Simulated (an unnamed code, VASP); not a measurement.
**Two plane-wave programs on MgO**

```xyz
2
Lattice="0.0000 2.4541 2.4541 2.4541 0.0000 2.4541 2.4541 2.4541 0.0000" Properties=species:S:1:pos:R:3 pbc="T T T"
Mg    0.0000    0.0000    0.0000
O     2.4541    2.4541    2.4541
```

Alike in both runs: task single point; functional PBE; k mesh 10 × 10 × 10; occupations gaussian, width 0.02 eV; no spin polarisation.

|  | VASP | unnamed code |
| --- | --- | --- |
| version | VASP 6.6.1 | unnamed code |
| potentials or method | VASP PAW PBE potentials, release 64 (Mg, O) | scalar-relativistic, plane waves, PAW |
| plane-wave cutoff (eV) | 600 | 420 |
| valence electrons in the cell | 8 | 16 |

|  | VASP | unnamed code | unnamed code less VASP |
| --- | --- | --- | --- |
| gap on the k mesh at the Fermi level (eV) | 1.40 | 1.42 | +0.021 |
| least direct gap on the mesh (eV) | 1.40 | 1.42 | +0.021 |
| pressure (GPa) | -27.2 | -26.7 | +0.45 |

VASP's potentials hold 8 valence electrons a cell and the unnamed code's 16, so a difference there can come from the potentials and not from the codes.
